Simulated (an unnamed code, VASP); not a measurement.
Two plane-wave programs on In3GaP4

Contents of POSCAR:

```
In3GaP4
1.0
    4.0893212642      0.0000000000      0.0000000000
    0.0000000000      4.0893212642      0.0000000000
    0.0000000000      0.0000000000     11.6325111174
Ga P In
1 4 3
Direct
    0.0000000000      0.0000000000      0.0000000000
    0.0000000000      0.5000000000      0.1100860121
    0.5000000000      0.0000000000      0.3702926724
    0.0000000000      0.5000000000      0.6297073276
    0.5000000000      0.0000000000      0.8899139879
    0.5000000000      0.5000000000      0.2406627390
    0.0000000000      0.0000000000      0.5000000000
    0.5000000000      0.5000000000      0.7593372610
```

Contents of INCAR.step1:

```
ALGO     = Normal         # electronic algorithm
EDIFF    = 1E-5           # SCF threshold, eV
ENCUT    = 520            # plane-wave cutoff, eV
GGA      = PE             # functional
ISIF     = 2              # what is computed and relaxed
ISMEAR   = 0              # smearing method
KPAR     = 4            
LASPH    = T              # aspherical terms in the spheres
LREAL    = F              # projectors in reciprocal space
LWAVE    = T              # write WAVECAR
NBANDS   = 46             # bands
NELM     = 100            # most SCF steps
PREC     = Accurate       # precision mode
SIGMA    = 0.01           # smearing width, eV
```

Contents of INCAR.step2:

```
AEXX     = 0.25           # exact-exchange fraction
ALGO     = Normal         # electronic algorithm
EDIFF    = 1E-6           # SCF threshold, eV
ENCUT    = 520            # plane-wave cutoff, eV
GGA      = PE             # functional
ISIF     = 2              # what is computed and relaxed
ISMEAR   = 0              # smearing method
ISTART   = 1            
KPAR     = 4            
LASPH    = T              # aspherical terms in the spheres
LCHARG   = T              # write CHGCAR
LHFCALC  = T              # exact exchange
LREAL    = F              # projectors in reciprocal space
LVHAR    = T            
LWAVE    = F              # write WAVECAR
NBANDS   = 46             # bands
NELM     = 100            # most SCF steps
PREC     = Accurate       # precision mode
PRECFOCK = Fast         
SIGMA    = 0.01           # smearing width, eV
```

KPOINTS

```
k-points
0
Gamma
  4 4 2
```

Input for the unnamed code:

```yaml
crystal:
  lattice:
    - [4.0893212642, 0.0, 0.0]
    - [0.0, 4.0893212642, 0.0]
    - [0.0, 0.0, 11.6325111174]
  atoms:
    - { symbol: Ga, position: [0.0, 0.0, 0.0] }
    - { symbol: P, position: [0.0, 0.5, 0.1100860121] }
    - { symbol: In, position: [0.5, 0.5, 0.240662739] }
    - { symbol: P, position: [0.5, 0.0, 0.3702926724] }
    - { symbol: In, position: [0.0, 0.0, 0.5] }
    - { symbol: P, position: [0.0, 0.5, 0.6297073276] }
    - { symbol: In, position: [0.5, 0.5, 0.759337261] }
    - { symbol: P, position: [0.5, 0.0, 0.8899139879] }
kpoints:
  mp_grid: { grid: [4, 4, 2] }
  band_path:
    path:
      - [0.0, 0.0, 0.0]
      - [0.0, 0.5, 0.0]
      - [0.5, 0.5, 0.0]
      - [0.0, 0.0, 0.5]
      - [0.0, 0.5, 0.5]
      - [0.5, 0.5, 0.5]
    npoints: 1
hamiltonian:
  xc: pbe0
scf:
  occupations: { method: fixed }
  n_extra_bands: 6
output:
  forces: true
  stress: true
  eigenvalues: true
  write_density: true
  write_potential: true
  elf: true
  volumetric_format: npy
```

Alike in both runs: task single point; functional PBE0; k mesh 4 × 4 × 2; no spin polarisation.

|  | VASP | unnamed code |
| --- | --- | --- |
| version | VASP 6.6.1 | unnamed code |
| potentials or method | VASP PAW PBE potentials, release 64 (Ga_d, P, In_d) | plane waves, PAW |
| plane-wave cutoff (eV) | 520 | 420 |
| occupations | gaussian, width 0.01 eV | fixed |
| valence electrons in the cell | 72 | 72 |

```tsv
	VASP	unnamed code	unnamed code less VASP
gap on the k mesh at the Fermi level (eV)	2.20	2.17	-0.026
pressure (GPa)	-0.4	-0.2	+0.18
rms of the force components (eV/Å)	0.015	0.016	+0.0004
```

The unnamed code's warnings: stress exchange threshold loose, stress scf threshold loose.

Run times:

|  | unnamed code | VASP |
| --- | --- | --- |
| wall time | 115 s | not given |
| run on | 4 threads | 4 cores (one MPI rank each) |
| processor | Arm Neoverse V1 | Intel Xeon 6975P-C (Granite Rapids) |
| launch command | `dft run input.yaml --threads 4 --pin off --max-ram 6451MiB --backend cpu --events-out ev --progress --plain --runs-dir out` | `mpirun -np 4 vasp_std > vasp.out` |

Each run was timed once on a shared host, so it is rough. A run may also have computed things that aren't shown. The unnamed code was a development build.
